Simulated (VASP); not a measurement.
# Sb in VASP: notebook, part 2 of 2

VASP 6.6.1.

### 3 Single point, PBE (biaxial strain in the a-b plane: +4.0 %, then relaxed in part)

INCAR

```
PREC = Accurate ; ENCUT = 520
EDIFF = 1E-7 ; ISMEAR = 0
SIGMA = 0.1 ; LREAL = F
LASPH = T ; NELM = 80
ALGO = Fast ; ISIF = 2
LWAVE = F ; LCHARG = T
GGA = PE ; LELF = T
LVHAR = T ; NBANDS = 12
```

KPOINTS

```
Automatic mesh
0
Gamma
  14 10 10
```

POSCAR

```
Sb
1.0
    3.2348963837      0.0000000000      0.0021299318
    0.0000000000      4.5722808255      0.0000000000
   -0.0070516572      0.0000000000      4.2555837973
Sb
2
Direct
    0.0000058576      0.7500000000      0.7499749934
    0.9999941424      0.2500000000      0.2500250066
```

Potentials or basis: VASP PAW PBE potentials, release 64 (Sb).

Started as:

```
$ cat potpaw_PBE.64/Sb/POTCAR > POTCAR
$ mpirun -np 1 vasp_std > vasp.out
```

OUTCAR:

```text
PREC = Accurate
   ENCUT = 520
   EDIFF = 1E-7
   ISMEAR = 0
   LREAL = F
   LASPH = T
   NELM = 80
   ISIF = 2
   GGA = PE

 ion  position               nearest neighbor table
   1  0.000  0.750  0.750-   2 3.12   2 3.12   2 3.12   2 3.12
   2  1.000  0.250  0.250-   1 3.12   1 3.12   1 3.12   1 3.12

  LATTYP: Found a simple monoclinic cell.
 ALAT       =     3.2348970849
 B/A-ratio  =     1.4134238912
 C/A-ratio  =     1.3155255107
 COS(beta)  =    -0.0009986113

[... 551 lines left out ...]

------------------------ aborting loop because EDIFF is reached ----------------------------------------

  FORCE on cell =-STRESS in cart. coord.  units (eV):
  Direction    XX          YY          ZZ          XY          YZ          ZX
  --------------------------------------------------------------------------------------
  -------------------------------------------------------------------------------------
  Total       -1.8749445     -0.7586278     -0.0182556      0.0000000      0.0000000      0.0021576
  in kB      -47.7250194    -19.3101857     -0.4646809      0.0000000      0.0000000      0.0549197
  external PRESSURE =     -22.4999620 kB  Pullay stress =       0.0000000 kB

 VOLUME and BASIS-vectors are now :
 -----------------------------------------------------------------------------
  energy-cutoff  :      520.00
  volume of cell :       62.94
      direct lattice vectors                 reciprocal lattice vectors
     3.234896384  0.000000000  0.002129932     0.309128575  0.000000000  0.000512237
     0.000000000  4.572280826  0.000000000     0.000000000  0.218709226  0.000000000
    -0.007051657  0.000000000  4.255583797    -0.000154720  0.000000000  0.234985129

 POSITION                                       TOTAL-FORCE (eV/Angst)
 -----------------------------------------------------------------------------------
     -0.00527      3.42921      3.19158        -0.000012     -0.000000      0.000167
      3.23311      1.14307      1.06613         0.000012      0.000000     -0.000167
 -----------------------------------------------------------------------------------
    total drift:                               -0.000000      0.000000      0.000000

  FREE ENERGIE OF THE ION-ELECTRON SYSTEM (eV)
  ---------------------------------------------------
  free  energy   TOTEN  =        -8.1371168432 eV

  energy  without entropy=       -8.1311941381  energy(sigma->0) =       -8.13415549
```

OSZICAR:

```text
N       E                     dE             d eps       ncg     rms          rms(c)
DAV:   1     0.304015337857E+02    0.30402E+02   -0.34198E+03 10368   0.646E+02
DAV:   2    -0.642798596531E+01   -0.36830E+02   -0.35522E+02 13764   0.101E+02
DAV:   3    -0.811287945213E+01   -0.16849E+01   -0.16621E+01 12800   0.239E+01
DAV:   4    -0.812777387924E+01   -0.14894E-01   -0.14880E-01 11864   0.270E+00
DAV:   5    -0.812796527160E+01   -0.19139E-03   -0.19139E-03 12508   0.331E-01    0.249E+00
RMM:   6    -0.813325351926E+01   -0.52882E-02   -0.17494E-03 10472   0.276E-01    0.148E+00
RMM:   7    -0.813696209134E+01   -0.37086E-02   -0.42012E-03 11074   0.444E-01    0.866E-02
RMM:   8    -0.813710808770E+01   -0.14600E-03   -0.36463E-04 11367   0.149E-01    0.161E-02
RMM:   9    -0.813711691776E+01   -0.88301E-05   -0.37511E-05 11896   0.478E-02    0.109E-02
RMM:  10    -0.813711547131E+01    0.14465E-05   -0.63755E-06 11897   0.201E-02    0.117E-02
RMM:  11    -0.813711693182E+01   -0.14605E-05   -0.17177E-06 12115   0.992E-03    0.275E-03
RMM:  12    -0.813711684322E+01    0.88600E-07   -0.40613E-07 11451   0.519E-03
   1 F= -.81371168E+01 E0= -.81341555E+01  d E =-.592271E-02
```

It took 2.9 min on 1 thread of Oxide Virtual Turin-like, shared host; peak memory 0.35 GiB.

Results:

- Free energy: -8.1371 eV
- Pressure: -2.2 GPa
- Band gap on the k mesh: zero (bands 5 and 6 overlap by 7.60 eV)

Stress tensor (GPa, compression positive):
```
-4.77  0.00  0.01
 0.00 -1.93  0.00
 0.01  0.00 -0.05
```

Caveat: the cell differs from its parent crystal (biaxial strain in the a-b plane: +4.0 %, then relaxed in part); spin-orbit coupling is left out, which moves the levels of the heavy elements.

### 4 Single point, PBE (biaxial strain in the a-b plane: +4.0 %)

INCAR

```
SYSTEM = Sb
ALGO     = Fast           ! electronic algorithm
EDIFF    = 1E-6           ! SCF threshold, eV
ENCUT    = 520            ! plane-wave cutoff, eV
GGA      = PE             ! functional
ISIF     = 2              ! what is computed and relaxed
ISMEAR   = 0              ! smearing method
LASPH    = .TRUE.         ! aspherical terms in the spheres
LCHARG   = .TRUE.         ! write CHGCAR
LELF     = .TRUE.         ! ELF
LREAL    = .FALSE.        ! projectors in reciprocal space
LVHAR    = .TRUE.       
LWAVE    = .FALSE.        ! write WAVECAR
NBANDS   = 12             ! bands
NELM     = 80             ! most SCF steps
PREC     = Accurate       ! precision mode
SIGMA    = 0.1            ! smearing width, eV
```

KPOINTS

```
k-points
0
G
  14 10 10
  0 0 0
```

POSCAR

```
Sb
1.0
    3.2348970849      0.0000000000      0.0000000000
    0.0000000000      4.5722808255      0.0000000000
   -0.0098760611      0.0000000000      4.2896437983
Sb
2
Direct
    0.0000254613      0.7500000000      0.7499630618
    0.9999745387      0.2500000000      0.2500369382
```

Started as:

```
$ cat potpaw_PBE.64/Sb/POTCAR > POTCAR
$ mpirun -np 1 vasp_std > vasp.out
```

It took 3.3 min on 1 thread of Oxide Virtual Turin-like, shared host; peak memory 0.35 GiB.

The run converged. Its results:

| Quantity | Value |
| --- | --- |
| Free energy | -8.1359 eV |
| Pressure | -2.6 GPa |
| Band gap on the k mesh | zero (bands 5 and 6 overlap by 7.60 eV) |

Stress tensor (GPa, compression positive):
```
-4.76  0.00  0.02
 0.00 -2.39  0.00
 0.02  0.00 -0.70
```

Levels at points of the mesh, in eV from the Fermi level:
```
           k point  band 2  band 3  band 4  band 5  band 6  band 7  band 8  band 9
(0.00, 0.00, 0.00)   -7.14   -3.53   -2.82    2.53    2.59    3.30    3.59    6.38
(0.50, 0.00, 0.00)   -5.07   -4.87   -1.95   -1.25   -1.18    4.66    4.83    4.90
(0.00, 0.50, 0.00)  -10.28   -0.82   -0.82   -0.36   -0.36    4.11    4.11    7.39
(0.50, 0.50, 0.00)   -8.29   -3.55   -3.55    0.80    0.80    1.63    1.63    6.07
(0.00, 0.00, 0.50)  -10.12   -1.27   -1.27   -0.97   -0.96    4.23    4.23    8.18
(0.50, 0.00, 0.50)   -8.13   -3.41   -3.41    0.36    0.36    1.02    1.02    5.54
(0.00, 0.50, 0.50)   -9.57   -5.16   -5.16    4.50    4.50    5.22    5.22    8.75
(0.50, 0.50, 0.50)   -7.51   -3.47   -3.47   -3.04   -3.04    2.42    2.42    6.83
```

Caveat: the cell differs from its parent crystal (biaxial strain in the a-b plane: +4.0 %); spin-orbit coupling is left out, which moves the levels of the heavy elements.

### 5 The runs side by side

```csv
cell,further INCAR settings,gap on the mesh (eV),pressure (GPa)
"a = 2.924, b = 4.133, c = 4.630 Å, 2 atoms",ALGO = Fast; EDIFF = 1e-07; NBANDS = 12,none,5.0
"a = 3.235, b = 4.572, c = 4.256 Å, angles 90.0, 90.1, 90.0°, 2 atoms",ALGO = Fast; EDIFF = 1e-07; NBANDS = 12,none,-2.2
"a = 3.235, b = 4.572, c = 4.290 Å, angles 90.0, 90.1, 90.0°, 2 atoms",ALGO = Fast; EDIFF = 1e-06; NBANDS = 12,none,-2.6
```

Alike in all rows: task single point; level PBE; potentials or basis VASP PAW PBE potentials, release 64 (Sb); no spin polarisation; k mesh 14 × 10 × 10; cutoff (eV) 520; smearing gaussian 0.1 eV.

Caveats: spin-orbit coupling is left out, which moves the levels of the heavy elements; the stress differs along the axes, from 0 to 12 GPa (at least some runs).

Total energies depend on the potentials used, so only differences within one code and one set of settings carry meaning.
